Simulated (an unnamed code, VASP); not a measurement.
**Two plane-wave programs on AgPd3Ru5Pt5Rh2**

```
Ru Rh Pd Ag Pt
1.0
    -3.91600    3.87016   -3.90876
     3.91783    3.87671    3.91349
     3.91530   -3.87488   -3.91279
Ru Rh Pd Ag Pt
5 2 3 1 5
Direct
  0.25038 0.26163 0.49303
  0.49971 0.73981 0.74909
  0.74610 0.00001 0.24365
  0.25520 0.50399 0.25555
  0.26081 0.74665 0.00504
  0.73725 0.74526 0.49243
  0.75629 0.24810 0.00593
  0.99977 0.25205 0.74987
  0.99689 0.00107 0.00351
  0.00156 0.75142 0.24883
  0.24807 0.00021 0.74846
  0.49991 0.99340 0.49588
  0.75075 0.50280 0.75151
  0.00558 0.49709 0.49961
  0.49945 0.24790 0.25192
  0.50146 0.50771 0.00180
```

Alike in both runs: functional PBE; k mesh 3 × 3 × 3; occupations gaussian, width 0.1 eV; no spin polarisation.

The unnamed code relaxed the structure, and its values are those at the end. VASP's run is a single point on that final structure, the one shown.

|  | VASP | unnamed code |
| --- | --- | --- |
| version | VASP 6.6.1 | unnamed code |
| potentials or method | VASP PAW PBE potentials, release 64 (Ru_pv, Rh_pv, Pd, Ag, Pt) | scalar-relativistic, plane waves, PAW |
| plane-wave cutoff (eV) | 520 | 420 |
| valence electrons in the cell | 191 | 277 |

```tsv
	VASP	unnamed code	unnamed code less VASP
gap on the k mesh at the Fermi level (eV)	none	none	-
pressure (GPa)	-0.3	0.0	+0.30
rms of the force components (eV/Å)	0.004	0.002	-0.0017
```

A gap of «none» marks a metal or a gap that the smearing closes. With one functional, cell and mesh, what is left measures potentials, basis and numerics. VASP's potentials hold 191 valence electrons a cell and the unnamed code's 277, so a difference there can come from the potentials and not from the codes.

The k mesh is coarse, so the values compare programs but aren't converged. Spin-orbit coupling is off throughout.

Time and hardware:

|  | unnamed code | VASP |
| --- | --- | --- |
| wall time | 107 s | not given |
| run on | 4 threads | 1 core |
| processor | Intel Xeon Platinum 8259CL (Skylake/Cascade Lake) | AMD EPYC 9R45 (Zen 5) |
| launch command | `dft run input.yaml --threads 4 --pin off --max-ram 9216MiB --backend cpu --events-out ev --progress --plain --runs-dir out` | `mpirun -np 1 vasp_std > vasp.out` |

Each time is that of a single run on a host shared with other jobs, which can slow it. The unnamed code's time covers its whole relaxation, of 6 steps. The unnamed code was a development build.
